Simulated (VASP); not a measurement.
# SbTe2O3 (R-3m) in VASP: a series of runs

Runs on SbTe2O3. Level: PBE. Tasks: single point.

Program: VASP 6.6.1. These are calculated values, not measurements. Logs are shortened: lines on timing, memory, paths and dates and some standing lists are left out, and cuts for length are marked.

**1. The cell of the first run**

It takes space group R-3m (No. 166, trigonal). The conventional cell has a = 5.568 Å, b = 5.568 Å, c = 12.331 Å, α = 90.00°, β = 90.00°, γ = 120.00°. Within 3.5 Å of Sb (site symmetry -3m) lie 6 O at 2.61 Å and 8 Te at 3.28 to 3.48 Å. Within 2.8 Å of Te (site symmetry 3m) lie 3 O at 2.15 Å. Within 2.8 Å of O (site symmetry 2/m) lie 2 Te at 2.15 Å and 2 Sb at 2.61 Å and 4 O at 2.78 Å.

The cell was generated, and may not be a known phase.

**2. Single point, PBE**

INCAR reads:

```
ALGO = Normal ; EDIFF = 1E-6
ENCUT = 520 ; GGA = PE
ISIF = 2 ; ISMEAR = 0
LASPH = T ; LCHARG = T
LELF = T ; LREAL = F
LVHAR = T ; LWAVE = F
NBANDS = 26 ; NELM = 80
PREC = Accurate ; SIGMA = 0.1
```

KPOINTS reads:

```
k-points
0
Gamma
  6 6 6
```

POSCAR reads:

```
SbTe2O3
1.0
    2.7838253769      1.6072423307      4.1102621550
   -2.7838253769      1.6072423307      4.1102621550
    0.0000000000     -3.2144846615      4.1102621550
Sb Te O
1 2 3
Direct
    0.0000000000      0.0000000000      0.0000000000
    0.7178277336      0.7178277336      0.7178277336
    0.2821722664      0.2821722664      0.2821722664
    0.0000000000      0.0000000000      0.5000000000
    0.5000000000      0.0000000000      0.0000000000
    0.0000000000      0.5000000000      0.0000000000
```

Potentials or basis: VASP PAW PBE potentials, release 64 (Sb, Te, O).

Launch:

```
$ cat potpaw_PBE.64/Sb/POTCAR potpaw_PBE.64/Te/POTCAR potpaw_PBE.64/O/POTCAR > POTCAR
$ mpirun -np 1 vasp_std > vasp.out
```

OUTCAR:

```text
EDIFF = 1E-6
   ENCUT = 520
   GGA = PE
   ISIF = 2
   ISMEAR = 0
   LASPH = T
   LREAL = F
   NELM = 80
   PREC = Accurate

 ion  position               nearest neighbor table
   1  0.000  0.000  0.000-   5 2.61   6 2.61   6 2.61   5 2.61   4 2.61   4 2.61   3 3.28   2 3.28
                             3 3.28   2 3.28   3 3.28   2 3.28   3 3.48   2 3.48
   2  0.718  0.718  0.718-   4 2.15   5 2.15   6 2.15   1 3.28   1 3.28   1 3.28   3 3.45   3 3.45
                             3 3.45   1 3.48
   3  0.282  0.282  0.282-   4 2.15   5 2.15   6 2.15   1 3.28   1 3.28   1 3.28   2 3.45   2 3.45
                             2 3.45   1 3.48
   4  0.000  0.000  0.500-   2 2.15   3 2.15   1 2.61   1 2.61
   5  0.500  0.000  0.000-   2 2.15   3 2.15   1 2.61   1 2.61
   6  0.000  0.500  0.000-   2 2.15   3 2.15   1 2.61   1 2.61

  LATTYP: Found a trigonal (rhomboedric) cell.
 ALAT       =     5.2179657551
 COS(alpha) =     0.4307388766

  Lattice vectors:

 A1 = (   2.7838253769,   1.6072423307,   4.1102621550)
 A2 = (  -2.7838253769,   1.6072423307,   4.1102621550)
 A3 = (   0.0000000000,  -3.2144846615,   4.1102621550)

Analysis of symmetry for initial positions (statically):
=====================================================================
 Subroutine PRICEL returns:
 Original cell was already a primitive cell.

 Routine SETGRP: Setting up the symmetry group for a
 trigonal (rhombohedral) supercell.

 Subroutine GETGRP returns: Found 12 space group operations
 (whereof 12 operations were pure point group operations)
 out of a pool of 12 trial point group operations.

The static configuration has the point symmetry D_3d.

Analysis of symmetry for dynamics (positions and initial velocities):
=====================================================================
 Subroutine PRICEL returns:
 Original cell was already a primitive cell.

 Routine SETGRP: Setting up the symmetry group for a
 trigonal (rhombohedral) supercell.

 Subroutine GETGRP returns: Found 12 space group operations
 (whereof 12 operations were pure point group operations)
 out of a pool of 12 trial point group operations.

The dynamic configuration has the point symmetry D_3d.

 Subroutine INISYM returns: Found 12 space group operations
 (whereof 12 operations are pure point group operations),
 and found     1 'primitive' translations

----------------------------------------------------------------------------------------

                                     Primitive cell

  volume of cell :     110.3428

  direct lattice vectors                    reciprocal lattice vectors
     2.783825377  1.607242331  4.110262155     0.179608967  0.103697285  0.081097828
    -2.783825377  1.607242331  4.110262155    -0.179608967  0.103697285  0.081097828
     0.000000000 -3.214484661  4.110262155     0.000000000 -0.207394571  0.081097828

  length of vectors
     5.217965755  5.217965755  5.217965755     0.222686699  0.222686699  0.222686699

  position of ions in fractional coordinates (direct lattice)
     0.000000000  0.000000000  0.000000000
     0.717827734  0.717827734  0.717827734
     0.282172266  0.282172266  0.282172266
     1.000000000  1.000000000  0.500000000
     0.500000000  1.000000000  0.000000000
     1.000000000  0.500000000  0.000000000

  ion indices of the primitive-cell ions
   primitive index   ion index
                 1           1
                 2           2
                 3           3
                 4           4
                 5           5
                 6           6

----------------------------------------------------------------------------------------

 KPOINTS: k-points

Automatic generation of k-mesh.
 Grid dimensions read from file:
 generate k-points for:    6    6    6

 Generating k-lattice:

  Cartesian coordinates                     Fractional coordinates (reciprocal lattice)
     0.029934828  0.017282881  0.013516305     0.166666667 -0.000000000 -0.000000000
    -0.029934828  0.017282881  0.013516305    -0.000000000  0.166666667 -0.000000000
     0.000000000 -0.034565762  0.013516305     0.000000000  0.000000000  0.166666667

  Length of vectors
     0.037114450  0.037114450  0.037114450

  Shift w.r.t. Gamma in fractional coordinates (k-lattice)
     0.000000000  0.000000000  0.000000000

 Subroutine IBZKPT returns following result:
 ===========================================

 Found     32 irreducible k-points:

 Following reciprocal coordinates:
            Coordinates               Weight
  0.000000  0.000000  0.000000      1.000000
  0.166667  0.000000 -0.000000      6.000000
  0.333333  0.000000 -0.000000      6.000000
  0.500000  0.000000  0.000000      3.000000
  0.166667  0.166667 -0.000000      6.000000
  0.333333  0.166667 -0.000000     12.000000
[... 16 lines left out ...]
  0.500000  0.500000  0.166667      6.000000
 -0.333333  0.500000  0.166667     12.000000
 [... further k-points ...]
   k-points           NKPTS =     32   k-points in BZ     NKDIM =     32   number of bands    NBANDS=     26
   number of dos      NEDOS =    301   number of ions     NIONS =      6
   total plane-waves  NPLWV =  64000
   dimension x,y,z NGX =    40 NGY =   40 NGZ =   40
   dimension x,y,z NGXF=    80 NGYF=   80 NGZF=   80
   ions per type =               1   2   3
   NGX,Y,Z   is equivalent  to a cutoff of  12.74, 12.74, 12.74 a.u.
   NGXF,Y,Z  is equivalent  to a cutoff of  25.49, 25.49, 25.49 a.u.
 SYSTEM =  unknown system
   PREC   = accura    normal or accurate (medium, high low for compatibility)
   ISTART =      0    job   : 0-new  1-cont  2-samecut
   ICHARG =      2    charge: 1-file 2-atom 10-const
   ISPIN  =      1    spin polarized calculation?
   LNONCOLLINEAR =      F non collinear calculations
   LSORBIT =      F    spin-orbit coupling
   LASPH  =      T    aspherical Exc in radial PAW
   ENCUT  =  520.0 eV  38.22 Ry    6.18 a.u.   9.70  9.70  9.70*2*pi/ulx,y,z
   NELM   =     80;   NELMIN=  2; NELMDL= -5     # of ELM steps
   EDIFF  = 0.1E-05   stopping-criterion for ELM
   LREAL  =      F    real-space projection
   EDIFFG = 0.1E-04   stopping-criterion for IOM
   NSW    =      0    number of steps for IOM
   IBRION =     -1    ionic relax: 0-MD 1-quasi-New 2-CG
   NFREE  =      0    steps in history (QN), initial steepest desc. (CG)
   ISIF   =      2    stress and relaxation
   ISYM   =      2    0-nonsym 1-usesym 2-fastsym
   POTIM  = 0.5000    time-step for ionic-motion
   TEBEG  =    0.0;   TEEND  =   0.0 temperature during run
   PSTRESS=    0.0 pullay stress
   NELECT =      35.0000    total number of electrons
   NUPDOWN=      -1.0000    fix difference up-down
   EMIN   =  10.00;   EMAX   =-10.00  energy-range for DOS
   EFERMI =   0.00;   METHOD = LEGACY
   ISMEAR =     0;   SIGMA  =   0.10  broadening in eV -4-tet -1-fermi 0-gaus
   EFERMI_NEDOS =   21; number of points for ismear=-14 and -15
   IALGO  =     38    algorithm
   IMIX   =      4    mixing-type and parameters
     AMIX     =   0.40;   BMIX     =  1.00
     AMIX_MAG =   1.60;   BMIX_MAG =  1.00
  volume/ion in A,a.u.               =      18.39       124.11
  Fermi-wavevector in a.u.,A,eV,Ry     =   1.116476  2.109834 16.959922  1.246519
  Thomas-Fermi vector in A             =   2.253090
   LORBIT       =      0    0 simple, 1 ext, 2 COOP (PROOUT), +10 PAW based schemes
   GGA     = PE    functional components
   LHFCALC =     F    Hartree Fock is set to
   AEXX    =    0.0000 exact exchange contribution
   IVDW    =     0    specifies the selected vdW correction
   LEPSILON=     F    determine dielectric tensor
   LRPA    =     F    only Hartree local field effects (RPA)
 non-spin polarized calculation
 Gauss-broadening in eV      SIGMA  =   0.10
  energy-cutoff  :      520.00
  volume of cell :      110.34
 maximum number of plane-waves:      2987
   NGX = 19   NGY = 19   NGZ = 19

 number of electron      34.9999997 magnetization

 Free energy of the ion-electron system (eV)
  ---------------------------------------------------
  ext. energy  EPLUGINS =         0.00000000
  ---------------------------------------------------
  free energy    TOTEN  =       -26.76039100 eV

  energy without entropy =      -26.75167351  energy(sigma->0) =      -26.75603226

 E-fermi :   7.0174     XC(G=0):  -9.9564

 val. band max:        6.9909851835   @ k =   0.1667   0.1667   0.1667
 cond. band min:       7.0708025421   @ k =   0.5000   0.0000   0.0000
 fundamental gap:      0.0798173585
 Fermi energy:         7.0173880786

 k-point     1 :       0.0000    0.0000    0.0000
  band No.  band energies     occupation
      1     -13.0512      2.00000
      2     -11.2833      2.00000
      3     -11.2833      2.00000
      4      -5.7581      2.00000
      5      -4.2418      2.00000
      6      -1.2654      2.00000
[... 18 lines left out ...]
     25      13.0867      0.00000
     26      15.5316      0.00000

 k-point     2 :       0.1667    0.0000   -0.0000
  band No.  band energies     occupation
      1     -12.9656      2.00000
      2     -11.4230      2.00000
      3     -11.2818      2.00000
      4      -5.6524      2.00000
      5      -4.1529      2.00000
      6      -1.8888      2.00000
[... 18 lines left out ...]
     25      13.4343      0.00000
     26      14.9744      0.00000

 k-point     3 :       0.3333    0.0000   -0.0000
  band No.  band energies     occupation
      1     -12.7349      2.00000
      2     -11.7560      2.00000
      3     -11.2787      2.00000
      4      -5.4489      2.00000
      5      -3.9599      2.00000
      6      -2.5357      2.00000
[... 572 lines left out ...]
 k-point    23 :       0.5000    0.5000    0.1667
  band No.  band energies     occupation
      1     -12.6079      2.00000
      2     -11.7518      2.00000
      3     -11.3372      2.00000
      4      -6.1289      2.00000
      5      -3.9543      2.00000
      6      -3.0342      2.00000
[... 18 lines left out ...]
     25      13.8935      0.00000
     26      14.2909      0.00000

 k-point    24 :      -0.3333    0.5000    0.1667
  band No.  band energies     occupation
      1     -12.4429      2.00000
      2     -11.9920      2.00000
      3     -11.3296      2.00000
      4      -5.7047      2.00000
      5      -4.3589      2.00000
      6      -2.8778      2.00000
[... 18 lines left out ...]
     25      13.9993      0.00000
     26      14.1710      0.00000

 [... further k-points ...]

------------------------ aborting loop because EDIFF is reached ----------------------------------------

  FORCE on cell =-STRESS in cart. coord.  units (eV):
  Direction    XX          YY          ZZ          XY          YZ          ZX
  --------------------------------------------------------------------------------------
  -------------------------------------------------------------------------------------
  Total       -0.3176346     -0.3176346     -0.5043908      0.0000000      0.0000000      0.0000000
  in kB       -4.6120533     -4.6120533     -7.3237516      0.0000000      0.0000000      0.0000000
  external PRESSURE =      -5.5159527 kB  Pullay stress =       0.0000000 kB

 VOLUME and BASIS-vectors are now :
 -----------------------------------------------------------------------------
  energy-cutoff  :      520.00
  volume of cell :      110.34
      direct lattice vectors                 reciprocal lattice vectors
     2.783825377  1.607242331  4.110262155     0.179608967  0.103697285  0.081097828
    -2.783825377  1.607242331  4.110262155    -0.179608967  0.103697285  0.081097828
     0.000000000 -3.214484661  4.110262155     0.000000000 -0.207394571  0.081097828

 POSITION                                       TOTAL-FORCE (eV/Angst)
 -----------------------------------------------------------------------------------
      0.00000      0.00000      0.00000        -0.000000      0.000000      0.000000
      0.00000     -0.00000      8.85138        -0.000000     -0.000000      0.055264
      0.00000     -0.00000      3.47941        -0.000000      0.000000     -0.055264
      0.00000     -1.60724      2.05513         0.000000      0.000000      0.000000
      1.39191      0.80362      2.05513        -0.000000      0.000000      0.000000
     -1.39191      0.80362      2.05513         0.000000      0.000000      0.000000
 -----------------------------------------------------------------------------------
    total drift:                               -0.000000      0.000000     -0.000000

  FREE ENERGIE OF THE ION-ELECTRON SYSTEM (eV)
  ---------------------------------------------------
  free  energy   TOTEN  =       -26.7603910049 eV

  energy  without entropy=      -26.7516735144  energy(sigma->0) =      -26.75603226
```

It took 44 s on 1 thread of Intel Xeon 6975P-C (Granite Rapids), shared host; peak memory 0.28 GiB.

Results:

- Free energy: -26.7604 eV
- Pressure: -0.6 GPa
- Largest force: 0.055 eV/Å
- Band gap on the k mesh: zero (an odd number of electrons rules out a gap without spin polarisation)

Forces on the atoms (eV/Å):
```
Sb   0.000  0.000  0.000
Te   0.000  0.000  0.055
Te   0.000  0.000 -0.055
O    0.000  0.000  0.000
O    0.000  0.000  0.000
O    0.000  0.000  0.000
```

Levels at points of the mesh, in eV from the Fermi level:
| k point | band 13 | band 14 | band 15 | band 16 | band 17 | band 18 | band 19 | band 20 | band 21 | band 22 |
| --- | --- | --- | --- | --- | --- | --- | --- | --- | --- | --- |
| (0.00, 0.00, 0.00) | -3.06 | -3.06 | -2.59 | -2.59 | -1.96 | -0.13 | 0.58 | 0.58 | 3.92 | 4.94 |
| (0.50, 0.00, 0.00) | -3.36 | -2.99 | -2.32 | -0.73 | 0.05 | 0.10 | 0.68 | 1.26 | 1.80 | 2.58 |
| (0.50, 0.50, 0.00) | -3.38 | -2.39 | -2.24 | -2.12 | -1.22 | -0.68 | 1.11 | 1.24 | 3.13 | 3.18 |
| (0.50, 0.50, 0.50) | -2.59 | -2.54 | -2.54 | -2.05 | -1.91 | -0.85 | 0.08 | 0.08 | 1.15 | 2.53 |

Caveat: spin-orbit coupling is left out, which moves the levels of the heavy elements; an odd number of electrons without spin polarisation forces a metal; a magnetic or distorted state may lie lower.

**3. Single point, PBE**

This run uses another cell than the first one, of 20.08 Å³/atom.

INCAR reads:

```
PREC = Accurate
ENCUT = 520
EDIFF = 1E-6
ISMEAR = 0
SIGMA = 0.1
LREAL = F
LASPH = T
NELM = 100
ALGO = Normal
ISIF = 2
LWAVE = F
LCHARG = F
GGA = PE
NBANDS = 26
```

KPOINTS reads:

```
regular mesh
0
Gamma
  6 6 6
```

POSCAR reads:

```
SbTe2O3
1.0
    2.9242172800      1.6882976300      4.0681047000
   -2.9242172800      1.6882976300      4.0681047000
    0.0000000000     -3.3765952600      4.0681047000
Sb Te O
1 2 3
Direct
    0.0000000000      0.0000000000      0.0000000000
    0.6292808700      0.6292808700      0.6292808700
    0.3707191300      0.3707191300      0.3707191300
    0.0000000000      0.0000000000      0.5000000000
    0.5000000000      0.0000000000      0.0000000000
    0.0000000000      0.5000000000      0.0000000000
```

Potentials or basis: VASP PAW PBE potentials, release 64 (Sb, Te, O).

Launch:

```
$ cat potpaw_PBE.64/Sb/POTCAR potpaw_PBE.64/Te/POTCAR potpaw_PBE.64/O/POTCAR > POTCAR
$ mpirun -np 1 vasp_std > vasp.out
```

Run time: 71 s. Hardware: 1 thread of Intel Xeon 6975P-C (Granite Rapids), shared host; peak memory 0.29 GiB.

The run converged. Its results:

| Property | Result |
| --- | --- |
| Free energy | -21.9708 eV |
| Pressure | -14.2 GPa |
| Largest force | 0.661 eV/Å |
| Band gap on the k mesh | zero (an odd number of electrons rules out a gap without spin polarisation) |

Forces in eV/Å, atoms in the order of the input:
```
Sb   0.000  0.000  0.000
Te   0.000  0.000  0.661
Te   0.000  0.000 -0.661
O    0.000  0.000  0.000
O    0.000  0.000  0.000
O    0.000  0.000  0.000
```

Stress tensor (GPa, compression positive):
```
 -6.11   0.00   0.00
  0.00  -6.11   0.00
  0.00   0.00 -30.47
```

Levels at points of the mesh, in eV from the Fermi level:
```tsv
k point	band 14	band 15	band 16	band 17	band 18	band 19	band 20	band 21	band 22	band 23
(0.00, 0.00, 0.00)	-1.85	-1.85	-0.27	-0.27	-0.23	1.00	1.00	2.58	3.83	3.83
(0.50, 0.00, 0.00)	-1.25	-0.64	-0.60	-0.31	0.04	0.62	0.84	1.88	2.02	3.46
(0.50, 0.50, 0.00)	-0.44	-0.37	-0.31	-0.24	-0.05	0.18	0.94	1.66	1.93	2.09
(0.50, 0.50, 0.50)	-1.66	-0.18	0.00	0.00	0.06	0.22	0.22	2.25	2.44	3.56
```

Caveat: the stress differs along the axes, from -30 to -6 GPa; spin-orbit coupling is left out, which moves the levels of the heavy elements; an odd number of electrons without spin polarisation forces a metal; a magnetic or distorted state may lie lower.

The gap in the log of VASP goes by the Fermi energy; the results here count the filled bands.